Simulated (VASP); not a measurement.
**V2BN: single point with PBE**

Crystal: V2BN.

```xyz
8
Lattice="0.0000 0.0000 -2.9355 0.0000 -3.7778 0.0000 -7.5555 0.0000 0.0000" Properties=species:S:1:pos:R:3 pbc="T T T"
V    -5.6667   -3.7778    0.0000
V    -1.8889   -3.7778    0.0000
V    -7.5555   -1.8889    0.0000
V    -3.7778   -1.8889    0.0000
B    -5.6667   -1.8889   -1.4678
B    -1.8889   -1.8889   -1.4678
N    -3.7778   -3.7778    0.0000
N     0.0000   -3.7778    0.0000
```

| Item | Value |
| --- | --- |
| Program | VASP 6.6.1 |
| Task | single point |
| Functional | PBE |
| Potentials or basis | VASP PAW PBE potentials, release 64 (V_sv, B, N) |
| Cutoff | 520 eV |
| k mesh | 8 × 6 × 4 |
| Occupations | gaussian, width 0.2 eV |
| Spin | no spin polarisation |
| Dipole correction | no |
| Further INCAR settings | ALGO = Normal; EDIFF = 1e-07; NBANDS = 44 |

The pressure is 0.6 GPa. The band gap on the k mesh is zero (bands 34 and 35 overlap by 0.67 eV).

Stress tensor (GPa, compression positive):
```
 1.16  0.00  0.00
 0.00  1.26  0.00
 0.00  0.00 -0.56
```

Levels at points of the mesh, in eV from the Fermi level:
```
           k point  band 31  band 32  band 33  band 34  band 35  band 36  band 37  band 38
(0.00, 0.00, 0.00)    -1.07    -0.67    -0.35     0.14     0.23     0.23     0.93     0.93
(0.50, 0.00, 0.00)    -2.01    -1.79    -0.55    -0.15     0.56     0.56     0.87     1.21
(0.00, 0.50, 0.00)    -1.44    -1.14    -0.48    -0.48    -0.36     0.14     0.92     0.93
(0.50, 0.50, 0.00)    -0.68    -0.55    -0.35    -0.35    -0.15     0.87     1.09     1.20
(0.00, 0.00, 0.50)    -1.48    -1.48     0.03     0.03     0.43     0.43     0.55     0.55
(0.50, 0.00, 0.50)    -0.75    -0.75    -0.31    -0.31     0.08     0.08     1.36     1.36
(0.00, 0.50, 0.50)    -1.02    -1.02    -0.75    -0.75    -0.21    -0.21     1.51     1.51
(0.50, 0.50, 0.50)    -0.70    -0.70     0.07     0.07     0.12     0.12     1.43     1.43
```

It took 93 s on 1 thread of Intel(R) Xeon(R) 6975P-C (Granite Rapids), with other jobs on the host, peak memory 0.3 GiB.

Caveat: the run has no spin polarisation. With open d or f shells a metallic result of PBE can be an artefact of self-interaction; +U or a hybrid may open a gap.
